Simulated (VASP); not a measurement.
Crystal: SiO2.

```
Si O
1.0
    -4.95458    4.95458    7.31134
     4.95458   -4.95458    7.31134
     4.95458    4.95458   -7.31134
Si O
16 32
Direct
  0.00037 0.00494 0.99632
  0.37892 0.12398 0.24897
  0.99357 0.99906 0.49932
  0.37373 0.12527 0.74472
  0.00129 0.49877 0.00181
  0.37708 0.62913 0.24909
  0.99888 0.49793 0.50654
  0.36716 0.62923 0.74711
  0.49816 0.00650 0.00083
  0.87415 0.12410 0.24921
  0.49823 0.99853 0.50767
  0.87709 0.12111 0.75918
  0.50026 0.50333 0.00475
  0.87433 0.62443 0.24982
  0.50138 0.50019 0.49545
  0.86592 0.62497 0.75436
  0.19500 0.11152 0.17322
  0.48877 0.31695 0.42327
  0.39143 0.05865 0.07516
  0.43577 0.00885 0.32065
  0.18719 0.11183 0.67636
  0.48255 0.31092 0.91543
  0.38712 0.05382 0.57100
  0.44185 0.00541 0.82976
  0.18516 0.60850 0.16950
  0.48572 0.80940 0.42761
  0.38172 0.55818 0.07284
  0.42923 0.52162 0.31709
  0.18689 0.60824 0.67592
  0.48140 0.81219 0.92479
  0.39638 0.55300 0.58263
  0.44124 0.51220 0.82781
  0.68680 0.10742 0.18152
  0.97835 0.29826 0.42291
  0.88853 0.06397 0.07580
  0.93692 0.01542 0.33043
  0.69056 0.10857 0.66875
  0.98707 0.30921 0.91922
  0.88399 0.06050 0.58098
  0.93579 0.00838 0.82925
  0.68302 0.61354 0.17881
  0.98658 0.81156 0.42237
  0.88602 0.55932 0.07502
  0.93417 0.51238 0.32038
  0.68460 0.60898 0.67115
  0.98847 0.80888 0.92729
  0.88791 0.56615 0.57674
  0.93659 0.50827 0.82389
```

Base run:

| Property | Result |
| --- | --- |
| Program | VASP 6.6.1 |
| Functional | r2SCAN |
| Potentials or basis | VASP PAW PBE potentials, release 64 (Si, O) |
| Cutoff | 660 eV |
| k mesh | 3 × 3 × 3 |
| Occupations | gaussian, width 0.01 eV |
| Spin | no spin polarisation |

Its results: band gap on the k mesh 6.11 eV; pressure 1.0 GPa; largest force 8.469 eV/Å.

Q: The run is repeated on the same cell with these changes: functional from r2SCAN to PBE; cutoff from 660 eV to 600 eV. What comes out?

A: Band gap on the k mesh 5.50 eV; pressure 5.4 GPa; largest force 8.485 eV/Å.

Caveats: the PAW data sets were made with another functional, which shifts forces and pressure a little (at least some runs); the cell stands under pressure (at least some runs); forces of over 1 eV/Å act on the atoms, so gaps and moduli don't describe the material at rest (at least some runs).

A k mesh can miss the band edges.

Wall time of the runs with 48 atoms in the input: PBE single point, 17 min on 4 MPI ranks of Intel Xeon 6975P-C (Granite Rapids); r2SCAN single point, 76 min on 4 MPI ranks of AMD EPYC 9R45 (Zen 5). Launch command: `mpirun -np 4 vasp_std > vasp.out`. This isn't a like-for-like benchmark. The hosts were shared, so the times are rough.
